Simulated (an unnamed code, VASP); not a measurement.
## One calculation of PtSe, two programs

```
Pt Se
1.0
     0.00000    3.03745    3.03745
     3.03745    0.00000    3.03745
     3.03745    3.03745    0.00000
Pt Se
1 1
Direct
  0.00000 0.00000 0.00000
  0.25000 0.25000 0.25000
```

Alike in both runs: task relaxation of cell and atoms; functional HSE06; k mesh 4 × 4 × 4; occupations fermi-dirac, width 0.05 eV; no spin polarisation.

|  | VASP | unnamed code |
| --- | --- | --- |
| version | VASP 6.6.1 | unnamed code |
| potentials or method | VASP PAW PBE potentials, release 64 (Pt, Se) | unnamed-code PAW |
| plane-wave cutoff (eV) | 600 | 420 |
| valence electrons in the cell | 16 | 34 |

```csv
,VASP,unnamed code,unnamed code less VASP
"gap on the k mesh at the Fermi level, each at its own relaxed structure (eV)",none,none,-
relaxed volume (Å³/atom),22.23,22.25,+0.017
relaxed length of the cell vector where the two differ most in proportion (Å),3.976,3.977,+0.0010
```

A gap of «none» marks a metal or a gap that the smearing closes. VASP's potentials hold 16 valence electrons a cell and the unnamed code's 34, so a difference there can come from the potentials and not from the codes.

The k mesh is coarse, so the values compare programs but aren't converged. Neither program's run includes spin-orbit coupling. Noted on VASP's run: the volume moved by over 15 %. Noted on the unnamed code's run: the volume moved by over 15 %; the plane-wave basis is chosen anew once the cell has moved, so the energies of steps on either side of that aren't comparable.

Run times:

- unnamed code: 42 s of wall time on 1 NVIDIA H100 GPU, with 2 threads of an AMD EPYC 7R13 (Zen 3).

Each run was timed once on a host shared with other jobs, which can slow it. The unnamed code's time covers its whole relaxation, of 6 steps. The unnamed code was a development build.
